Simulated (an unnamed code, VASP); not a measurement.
GaS in VASP and in the unnamed code

The input POSCAR:

```
GaS
1.0
    3.5795059763      0.0000000000      0.0000000000
   -1.7897529881      3.0999431085      0.0000000000
    0.0000000000      0.0000000000     15.5631239990
Ga S
4 4
Direct
    0.3333333333      0.6666666667      0.1716952307
    0.6666666667      0.3333333333      0.6716952307
    0.3333333333      0.6666666667      0.3283047693
    0.6666666667      0.3333333333      0.8283047693
    0.3333333333      0.6666666667      0.6028569193
    0.6666666667      0.3333333333      0.1028569193
    0.3333333333      0.6666666667      0.8971430807
    0.6666666667      0.3333333333      0.3971430807
```

The input INCAR.step1:

```
PREC = Accurate ; ENCUT = 550
ISMEAR = 0 ; SIGMA = 0.01
LREAL = F ; LASPH = T
NELM = 120 ; NBANDS = 48
GGA = PE ; ALGO = Normal
EDIFF = 1E-5 ; LWAVE = T
LCHARG = F ; GGA_COMPAT = F
```

Contents of INCAR.step2:

```
PREC = Accurate ; ENCUT = 550
EDIFF = 1E-6 ; ISMEAR = 0
SIGMA = 0.01 ; LREAL = F
LASPH = T ; NELM = 120
ALGO = Normal ; ISIF = 2
LWAVE = F ; LCHARG = F
METAGGA = R2SCAN ; LMIXTAU = T
NBANDS = 48 ; ISTART = 1
GGA_COMPAT = F
```

KPOINTS

```
Automatic mesh
0
Gamma
  12 12 2
```

Input for the unnamed code:

```yaml
crystal:
  lattice:
    - [3.5795059763, 0.0, 0.0]
    - [-1.7897529881, 3.0999431085, 0.0]
    - [0.0, 0.0, 15.563123999]
  atoms:
    - { symbol: Ga, position: [0.3333333333, 0.6666666667, 0.1716952307] }
    - { symbol: Ga, position: [0.6666666667, 0.3333333333, 0.6716952307] }
    - { symbol: Ga, position: [0.3333333333, 0.6666666667, 0.3283047693] }
    - { symbol: Ga, position: [0.6666666667, 0.3333333333, 0.8283047693] }
    - { symbol: S, position: [0.3333333333, 0.6666666667, 0.6028569193] }
    - { symbol: S, position: [0.6666666667, 0.3333333333, 0.1028569193] }
    - { symbol: S, position: [0.3333333333, 0.6666666667, 0.8971430807] }
    - { symbol: S, position: [0.6666666667, 0.3333333333, 0.3971430807] }
kpoints:
  mp_grid: { grid: [12, 12, 2] }
  band_path:
    path:
      - [0.0, 0.0, 0.0]
      - [0.5, 0.0, 0.0]
      - [0.3333333333, 0.3333333333, 0.0]
      - [0.0, 0.0, 0.5]
      - [0.5, 0.0, 0.5]
      - [0.3333333333, 0.3333333333, 0.5]
      - [0.0, 0.5, 0.0]
    npoints: 1
hamiltonian:
  xc: r2scan
scf:
  occupations: { method: fixed }
  n_extra_bands: 6
output:
  forces: true
  stress: true
  eigenvalues: true
```

Alike in both runs: task single point; functional r2SCAN; k mesh 12 × 12 × 2; no spin polarisation.

```csv
,VASP,unnamed code
version,VASP 6.6.1,unnamed code
potentials or method,"VASP PAW PBE potentials, release 64 (Ga_d, S)","plane waves, PAW"
plane-wave cutoff (eV),550,500
occupations,"gaussian, width 0.01 eV",fixed
valence electrons in the cell,76,76
```

|  | VASP | unnamed code | unnamed code less VASP |
| --- | --- | --- | --- |
| gap on the k mesh at the Fermi level (eV) | 1.92 | 1.91 | -0.010 |
| pressure (GPa) | 0.8 | 0.8 | -0.04 |
| rms of the force components (eV/Å) | 0.009 | 0.016 | +0.0069 |

VASP's potentials were made for PBE, not for r2SCAN. Atom by atom the forces differ by 0.012 eV/Å (rms over components).

How long it took:

- unnamed code: 13 s of wall time on 2 threads of an AMD EPYC 7R13 (Zen 3), started by `dft run input.yaml --threads 2 --pin off --max-ram 18432MiB --backend cpu --events-out ev --progress --plain --runs-dir out`.

Each run was timed once on a shared host, so it is rough. A run may also have computed things that aren't shown. The unnamed code was a development build.
